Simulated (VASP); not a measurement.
A run of VASP 6.6.1:

Contents of INCAR:

```
SYSTEM = CmAs
ALGO = Normal
EDIFF = 1E-6
ENCUT = 520
GGA = PS
ISIF = 2
ISMEAR = 0
ISPIN = 2
LASPH = .TRUE.
LCHARG = .FALSE.
LMAXMIX = 6
LORBIT = 11
LREAL = .FALSE.
LWAVE = .FALSE.
MAGMOM = 7.32 0
NBANDS = 22
NELM = 150
PREC = Accurate
SIGMA = 0.05
```

File KPOINTS:

```
k-points
0
G
  10 10 10
  0 0 0
```

The input POSCAR:

```
CmAs
1.0
    2.0578044366      1.1880739454      3.3588831957
   -2.0578044366      1.1880739454      3.3588831957
    0.0000000000     -2.3761478908      3.3588831957
Cm As
1 1
Direct
    0.5000000000      0.5000000000      0.5000000000
    0.0000000000      0.0000000000      0.0000000000
```

Potentials or basis: VASP PAW PBE potentials, release 64 (Cm, As).

Command:

```bash
$ cat potpaw_PBE.64/Cm/POTCAR potpaw_PBE.64/As/POTCAR > POTCAR
$ mpirun -np 1 vasp_std > vasp.out
```

Hardware: 1 thread of Intel(R) Xeon(R) Platinum 8259CL CPU @ 2.50GHz (Skylake/Cascade Lake), with other jobs on the host.

Q: Estimate the wall time of this run.

A: Run time: 5 min on 1 thread of Intel(R) Xeon(R) Platinum 8259CL CPU @ 2.50GHz (Skylake/Cascade Lake), on a shared host, peak memory 0.38 GiB. Counts: scf iterations 22, k points 116.
